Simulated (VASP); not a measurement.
Here is a VASP 6.6.1 calculation.

File INCAR:

```
PREC     = Accurate       # precision mode
ENCUT    = 400            # plane-wave cutoff, eV
EDIFF    = 1E-6           # SCF threshold, eV
ISMEAR   = -1             # smearing method
SIGMA    = 0.01           # smearing width, eV
LREAL    = False          # projectors in reciprocal space
LASPH    = True           # aspherical terms in the spheres
NELM     = 200            # most SCF steps
ALGO     = Normal         # electronic algorithm
ISIF     = 2              # what is computed and relaxed
LWAVE    = False          # write WAVECAR
LCHARG   = False          # write CHGCAR
ISPIN    = 2              # spin polarisation
MAGMOM   = 5              # initial moments
LORBIT   = 11             # projections on sites
LMAXMIX  = 4              # l up to which the mixer works
ISYM     = 0            
NBANDS   = 14             # bands
GGA_COMPAT= False
```

File KPOINTS:

```
Automatic mesh
0
Gamma
  1 1 1
```

File POSCAR:

```
Ir
1.0
   14.0000000000      0.0000000000      0.0000000000
    0.0000000000     14.4000000000      0.0000000000
    0.0000000000      0.0000000000     14.8000000000
Ir
1
Direct
    0.5000000000      0.5000000000      0.5000000000
```

Potentials or basis: VASP PAW LDA potentials, release 64 (Ir).

Launch:

```console
$ cat potpaw_LDA.64/Ir/POTCAR > POTCAR
$ mpirun -np 1 vasp_gam > vasp.out
```

Question: Predict the pressure.

Answer: 0.0 GPa.

Question: Estimate the net moment.

Answer: 3.00 μB per cell.

The LDA single point behind this needed 17 min of wall time on one MPI rank of Intel Xeon Platinum 8259CL (Skylake/Cascade Lake). The host was shared with other jobs, which can slow a run.
